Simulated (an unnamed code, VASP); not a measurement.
## Two plane-wave programs on FeGe

```
Ge Fe
1.0
     4.99760    0.00000    0.00000
    -2.49880    4.32805    0.00000
     0.00000    0.00000    4.11576
Ge Fe
3 3
Direct
  0.66667 0.33333 0.50000
  0.33333 0.66667 0.50000
  0.00000 0.00000 0.00000
  0.00000 0.50000 0.00000
  0.50000 0.50000 0.00000
  0.50000 0.00000 0.00000
```

Alike in both runs: task single point; functional LDA; k mesh 6 × 6 × 7; occupations fermi-dirac, width 0.05 eV; collinear spin.

|  | VASP | unnamed code |
| --- | --- | --- |
| version | VASP 6.6.1 | unnamed code |
| potentials or method | VASP PAW LDA potentials, release 64 (Ge_d, Fe) | unnamed-code PAW |
| plane-wave cutoff (eV) | 520 | 420 |
| valence electrons in the cell | 66 | 90 |

The unnamed code gave:

```
gap on the k mesh at the Fermi level (eV)                     : none
pressure (GPa)                                                : -14.7
traceless stress, the component that is largest in VASP (GPa) : -0.74
net moment per atom (μB)                                      : 0.68
size of the moment on the site where the two differ most (μB) : 1.42
```

Question: Estimate VASP's values.

Answer: gap on the k mesh at the Fermi level (eV): none; pressure (GPa): -14.6; traceless stress, the component that is largest in VASP (GPa): -1.05; net moment per atom (μB): 0.65; size of the moment on the site where the two differ most (μB): 1.36.

LDA's correlation is that of Perdew and Zunger in VASP and of Perdew and Wang (1992) in the unnamed code. Site moments also hang on the region over which each program counts them. A gap of «none» marks a metal or a gap that the smearing closes. VASP's potentials hold 66 valence electrons a cell and the unnamed code's 90, so a difference there can come from the potentials and not from the codes.

How long it took:

|  | VASP | unnamed code |
| --- | --- | --- |
| wall time | not given | 20 s |
| run on | 1 core | 1 thread |
| processor | Intel Xeon 6975P-C (Granite Rapids) | Intel Xeon at 2.3 GHz |
| launch command | `mpirun -np 1 vasp_std > vasp.out` | `dft run input.yaml --threads 1 --pin off --max-ram 3584MiB --backend cpu --events-out ev --progress --plain --runs-dir out` |

Each time is that of a single run on a shared host, so it is rough. A time includes anything else that the run computed. The unnamed code was a development build.
